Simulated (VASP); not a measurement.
Runs of VASP 6.6.1 on Nb. The structure is that of space group Fd-3m (No. 227), or close to it. The cells are those of the table. This isn't the form of Nb at room conditions, which is bcc.

```tsv
task	cell	gap on the mesh (eV)	pressure (GPa)
single point	a = 4.222 Å, angles 60.0°, 2 atoms	none	-1.9
single point	a = 4.181 Å, angles 60.0°, 2 atoms	none	0.0
electric field gradients	a = 4.096 Å, angles 60.0°, 2 atoms	none	(a)
electric field gradients	a = 4.181 Å, angles 60.0°, 2 atoms	none	0.0
```

Alike in all rows: level PBE; potentials or basis VASP PAW PBE potentials, release 64 (Nb_sv); no spin polarisation; k mesh 11 × 11 × 11; cutoff (eV) 520; smearing fermi-dirac 0.08 eV.

Problem. Estimate the missing entries.

Solution. (a) 4.5.

Caveats: the cell stands under pressure (at least some runs).

A k mesh can miss the band edges, and the runs leave out spin-orbit coupling on Nb.

A gap of «none» marks levels without a gap at the run's occupations.

Timing: 4 timed runs behind this (inputs of 2 atoms) took 75 s to 1.8 min of wall time each, on one MPI rank of Intel Xeon 8259CL. Launch command: `mpirun -np 1 vasp_std > vasp.out`. The hosts were shared with other jobs, which can slow a run.
